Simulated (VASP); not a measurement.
# WSe2 in VASP: single point with PBEsol+D3(BJ)

Aim: the single point of WSe2 with PBEsol+D3(BJ).

Program: VASP 6.6.1. These are calculated values, not measurements. Logs are shortened: lines on timing, memory, paths and dates and some standing lists are left out, and cuts for length are marked.

## Step 1: The cell of the first run

The cell holds a slab with vacuum, 3 atoms: a = 3.235 Å, b = 3.235 Å, c = 26.140 Å, α = 90.00°, β = 90.00°, γ = 120.00°.

## Step 2: Single point, PBEsol+D3(BJ)

Contents of INCAR:

```
SYSTEM = WSe2
  ALGO = Normal
  DIPOL = 0.5 0.5 0.352
  EDIFF = 1E-6
  ENCUT = 400
  GGA = PS
  GGA_COMPAT = .False.
  IDIPOL = 3
  ISIF = 2
  ISMEAR = 0
  IVDW = 12
  LASPH = .True.
  LCHARG = .True.
  LDIPOL = .True.
  LELF = .True.
  LREAL = .False.
  LVACPOTAV = .True.
  LVHAR = .True.
  LWAVE = .False.
  NBANDS = 20
  NELM = 120
  NELMDL = -8
  PREC = Accurate
  SIGMA = 0.04
```

Contents of KPOINTS:

```
k-points
0
Gamma
  12 12 1
  0 0 0
```

Contents of POSCAR:

```
WSe2
1.0
    3.2353893154      0.0000000000      0.0000000000
   -1.6176946577      2.8019293383      0.0000000000
    0.0000000000      0.0000000000     26.1400000000
Se W
2 1
Direct
    0.6666666667      0.3333333333      0.2875956347
    0.6666666667      0.3333333333      0.4162265623
    0.3333333333      0.6666666667      0.3519409883
```

Potentials or basis: VASP PAW PBE potentials, release 64 (Se, W_sv).

Started as:

```
> cat potpaw_PBE.64/Se/POTCAR potpaw_PBE.64/W_sv/POTCAR > POTCAR
> mpirun -np 1 vasp_std > vasp.out
```

OUTCAR:

```text
SYSTEM = WSe2
   EDIFF = 1E-6
   ENCUT = 400
   GGA = PS
   ISIF = 2
   ISMEAR = 0
   IVDW = 12
   LASPH = .True.
   LREAL = .False.
   NELM = 120
   NELMDL = -8
   PREC = Accurate
 IVDW          = 12

 ion  position               nearest neighbor table
   1  0.667  0.333  0.288-   3 2.51   3 2.51   3 2.51
   2  0.667  0.333  0.416-   3 2.51   3 2.51   3 2.51
   3  0.333  0.667  0.352-   2 2.51   2 2.51   2 2.51   1 2.51   1 2.51   1 2.51

  LATTYP: Found a hexagonal cell.
 ALAT       =     3.2353893154
 C/A-ratio  =     8.0793986293

  Lattice vectors:

 A1 = (   3.2353893154,   0.0000000000,   0.0000000000)
 A2 = (  -1.6176946577,   2.8019293383,   0.0000000000)
 A3 = (   0.0000000000,   0.0000000000,  26.1400000000)

Analysis of symmetry for initial positions (statically):
=====================================================================
 Subroutine PRICEL returns:
 Original cell was already a primitive cell.

 Routine SETGRP: Setting up the symmetry group for a
 hexagonal supercell.

 Subroutine GETGRP returns: Found  6 space group operations
 (whereof  6 operations were pure point group operations)
 out of a pool of 24 trial point group operations.

The static configuration has the point symmetry C_3v.

Analysis of symmetry for dynamics (positions and initial velocities):
=====================================================================
 Subroutine PRICEL returns:
 Original cell was already a primitive cell.

 Routine SETGRP: Setting up the symmetry group for a
 hexagonal supercell.

 Subroutine GETGRP returns: Found  6 space group operations
 (whereof  6 operations were pure point group operations)
 out of a pool of 24 trial point group operations.

The dynamic configuration has the point symmetry C_3v.

 Subroutine INISYM returns: Found  6 space group operations
 (whereof  6 operations are pure point group operations),
 and found     1 'primitive' translations

----------------------------------------------------------------------------------------

                                     Primitive cell

  volume of cell :     236.9678

  direct lattice vectors                    reciprocal lattice vectors
     3.235389315  0.000000000  0.000000000     0.309081814  0.178448469  0.000000000
    -1.617694658  2.801929338  0.000000000     0.000000000  0.356896938  0.000000000
     0.000000000  0.000000000 26.140000000     0.000000000  0.000000000  0.038255547

  length of vectors
     3.235389315  3.235389315 26.140000000     0.356896938  0.356896938  0.038255547

  position of ions in fractional coordinates (direct lattice)
     0.666666667  0.333333333  0.287595635
     0.666666667  0.333333333  0.416226562
     0.333333333  0.666666667  0.351940988

  ion indices of the primitive-cell ions
   primitive index   ion index
                 1           1
                 2           2
                 3           3

----------------------------------------------------------------------------------------

 KPOINTS: k-points

Automatic generation of k-mesh.
 Grid dimensions read from file:
 generate k-points for:   12   12    1

 Generating k-lattice:

  Cartesian coordinates                     Fractional coordinates (reciprocal lattice)
     0.025756818  0.014870706  0.000000000     0.083333333  0.000000000  0.000000000
     0.000000000  0.029741411  0.000000000     0.000000000  0.083333333  0.000000000
     0.000000000  0.000000000  0.038255547     0.000000000  0.000000000  1.000000000

  Length of vectors
     0.029741411  0.029741411  0.038255547

  Shift w.r.t. Gamma in fractional coordinates (k-lattice)
     0.000000000  0.000000000  0.000000000

 Subroutine IBZKPT returns following result:
 ===========================================

 Found     19 irreducible k-points:

 Following reciprocal coordinates:
            Coordinates               Weight
  0.000000  0.000000  0.000000      1.000000
  0.083333  0.000000  0.000000      6.000000
  0.166667 -0.000000  0.000000      6.000000
  0.250000  0.000000  0.000000      6.000000
  0.333333 -0.000000  0.000000      6.000000
  0.416667  0.000000  0.000000      6.000000
[... 11 lines left out ...]
  0.333333  0.250000  0.000000     12.000000
  0.333333  0.333333  0.000000      2.000000
   k-points           NKPTS =     19   k-points in BZ     NKDIM =     19   number of bands    NBANDS=     20
   number of dos      NEDOS =    301   number of ions     NIONS =      3
   total plane-waves  NPLWV = 103680
   dimension x,y,z NGX =    24 NGY =   24 NGZ =  180
   dimension x,y,z NGXF=    48 NGYF=   48 NGZF=  360
   ions per type =               2   1
   NGX,Y,Z   is equivalent  to a cutoff of  12.33, 12.33, 11.45 a.u.
   NGXF,Y,Z  is equivalent  to a cutoff of  24.66, 24.66, 22.90 a.u.
 SYSTEM =  WSe2
   PREC   = accura    normal or accurate (medium, high low for compatibility)
   ISTART =      0    job   : 0-new  1-cont  2-samecut
   ICHARG =      2    charge: 1-file 2-atom 10-const
   ISPIN  =      1    spin polarized calculation?
   LNONCOLLINEAR =      F non collinear calculations
   LSORBIT =      F    spin-orbit coupling
   LASPH  =      T    aspherical Exc in radial PAW
   ENCUT  =  400.0 eV  29.40 Ry    5.42 a.u.   5.28  5.28 42.63*2*pi/ulx,y,z
   NELM   =    120;   NELMIN=  2; NELMDL= -8     # of ELM steps
   EDIFF  = 0.1E-05   stopping-criterion for ELM
   LREAL  =      F    real-space projection
   EDIFFG = 0.1E-04   stopping-criterion for IOM
   NSW    =      0    number of steps for IOM
   IBRION =     -1    ionic relax: 0-MD 1-quasi-New 2-CG
   NFREE  =      0    steps in history (QN), initial steepest desc. (CG)
   ISIF   =      2    stress and relaxation
   ISYM   =      2    0-nonsym 1-usesym 2-fastsym
   POTIM  = 0.5000    time-step for ionic-motion
   TEBEG  =    0.0;   TEEND  =   0.0 temperature during run
   PSTRESS=    0.0 pullay stress
   NELECT =      26.0000    total number of electrons
   NUPDOWN=      -1.0000    fix difference up-down
   EMIN   =  10.00;   EMAX   =-10.00  energy-range for DOS
   EFERMI =   0.00;   METHOD = LEGACY
   ISMEAR =     0;   SIGMA  =   0.04  broadening in eV -4-tet -1-fermi 0-gaus
   EFERMI_NEDOS =   21; number of points for ismear=-14 and -15
   IALGO  =     38    algorithm
   IMIX   =      4    mixing-type and parameters
     AMIX     =   0.40;   BMIX     =  1.00
     AMIX_MAG =   1.60;   BMIX_MAG =  1.00
  volume/ion in A,a.u.               =      78.99       533.05
  Fermi-wavevector in a.u.,A,eV,Ry     =   0.783735  1.481045  8.357260  0.614241
  Thomas-Fermi vector in A             =   1.887725
   LORBIT       =      0    0 simple, 1 ext, 2 COOP (PROOUT), +10 PAW based schemes
   GGA     = PS    functional components
   LHFCALC =     F    Hartree Fock is set to
   AEXX    =    0.0000 exact exchange contribution
   IVDW    =    12    specifies the selected vdW correction
   LEPSILON=     F    determine dielectric tensor
   LRPA    =     F    only Hartree local field effects (RPA)
 non-spin polarized calculation
 Gauss-broadening in eV      SIGMA  =   0.04
  energy-cutoff  :      400.00
  volume of cell :      236.97
 maximum number of plane-waves:      4332
 NGX is ok and might be reduce to    24
   NGX = 11   NGY = 11   NGZ = 85

 dipolmoment           0.000000      0.000000     -0.000000 electrons x Angstroem

 number of electron      26.0000002 magnetization

 dipolmoment           0.000000      0.000000      0.000075 electrons x Angstroem

 Free energy of the ion-electron system (eV)
  ---------------------------------------------------
  ext. energy  EPLUGINS =         0.00000000
  ---------------------------------------------------
  free energy    TOTEN  =       -23.22117794 eV

  energy without entropy =      -23.22117794  energy(sigma->0) =      -23.22117794

 E-fermi :  -2.0937     XC(G=0):  -3.1410

 val. band max:       -2.3026624372   @ k =   0.3333   0.3333   0.0000
 cond. band min:      -0.6567158393   @ k =   0.1667   0.1667   0.0000
 fundamental gap:      1.6459465979
 Fermi energy:        -2.0937201291

 k-point     1 :       0.0000    0.0000    0.0000
  band No.  band energies     occupation
      1     -76.2021      2.00000
      2     -40.4956      2.00000
      3     -40.3081      2.00000
      4     -40.3081      2.00000
      5     -17.3231      2.00000
      6     -16.0205      2.00000
[... 12 lines left out ...]
     19       2.4976      0.00000
     20       2.8662      0.00000

 k-point     2 :       0.0833    0.0000    0.0000
  band No.  band energies     occupation
      1     -76.2012      2.00000
      2     -40.4919      2.00000
      3     -40.3274      2.00000
      4     -40.3126      2.00000
      5     -17.2099      2.00000
      6     -15.9627      2.00000
[... 12 lines left out ...]
     19       2.6415      0.00000
     20       3.0479      0.00000

 k-point     3 :       0.1667   -0.0000    0.0000
  band No.  band energies     occupation
      1     -76.1988      2.00000
      2     -40.4818      2.00000
      3     -40.3795      2.00000
      4     -40.3248      2.00000
      5     -16.8849      2.00000
      6     -15.7970      2.00000
[... 12 lines left out ...]
     19       3.0485      0.00000
     20       3.4669      0.00000

 k-point     4 :       0.2500    0.0000    0.0000
  band No.  band energies     occupation
      1     -76.1954      2.00000
      2     -40.4680      2.00000
      3     -40.4498      2.00000
      4     -40.3414      2.00000
      5     -16.3930      2.00000
      6     -15.5487      2.00000
[... 314 lines left out ...]
 k-point    18 :       0.3333    0.2500    0.0000
  band No.  band energies     occupation
      1     -76.1875      2.00000
      2     -40.5398      2.00000
      3     -40.4556      2.00000
      4     -40.4353      2.00000
      5     -14.8816      2.00000
      6     -14.7944      2.00000
[... 12 lines left out ...]
     19       4.9411      0.00000
     20       6.1935      0.00000

 k-point    19 :       0.3333    0.3333    0.0000
  band No.  band energies     occupation
      1     -76.1871      2.00000
      2     -40.5176      2.00000
      3     -40.4895      2.00000
      4     -40.4334      2.00000
      5     -14.7802      2.00000
      6     -14.7394      2.00000
[... 12 lines left out ...]
     19       4.3415      0.00000
     20       6.4236      0.00000

------------------------ aborting loop because EDIFF is reached ----------------------------------------

 Edisp (eV)   -0.87876

 E8    (eV) :    -0.6129

  FORCE on cell =-STRESS in cart. coord.  units (eV):
  Direction    XX          YY          ZZ          XY          YZ          ZX
  --------------------------------------------------------------------------------------
  -------------------------------------------------------------------------------------
  Total       0.30345     0.30345     0.27636     0.00000     0.00000     0.00000
  in kB       2.05170     2.05170     1.86850     0.00000     0.00000     0.00000
  external pressure =        1.99 kB  Pullay stress =        0.00 kB

 VOLUME and BASIS-vectors are now :
 -----------------------------------------------------------------------------
  energy-cutoff  :      400.00
  volume of cell :      236.97
      direct lattice vectors                 reciprocal lattice vectors
     3.235389315  0.000000000  0.000000000     0.309081814  0.178448469  0.000000000
    -1.617694658  2.801929338  0.000000000     0.000000000  0.356896938  0.000000000
     0.000000000  0.000000000 26.140000000     0.000000000  0.000000000  0.038255547

 POSITION                                       TOTAL-FORCE (eV/Angst)
 -----------------------------------------------------------------------------------
      1.61769      0.93398      7.51775        -0.000000      0.000000     -0.079559
      1.61769      0.93398     10.88016        -0.000000      0.000000      0.103564
     -0.00000      1.86795      9.19974         0.000000     -0.000000     -0.024005
 -----------------------------------------------------------------------------------
    total drift:                                0.000000     -0.000000      0.000555

  FREE ENERGIE OF THE ION-ELECTRON SYSTEM (eV)
  ---------------------------------------------------
  free  energy   TOTEN  =       -24.0999395543 eV

  energy  without entropy=      -24.0999395543  energy(sigma->0) =      -24.09993955

 vacuum level on the upper side and lower side of the slab         2.806         2.805
```

Wall time 2.5 min (1 thread of Intel Xeon 8481C, shared host); peak memory 0.33 GiB.

Results:

```
Free energy                : -24.0999 eV
Largest force              : 0.104 eV/Å
Band gap on the k mesh     : 1.65 eV (least direct gap 1.83 eV)
Dispersion energy per atom : -0.293 eV
```

Forces on the atoms (eV/Å):
```
Se   0.000  0.000 -0.080
Se   0.000  0.000  0.104
W    0.000  0.000 -0.024
```

Caveat: the PAW data sets were made with another functional, which shifts forces and pressure a little; spin-orbit coupling is left out, which moves the levels of the heavy elements.
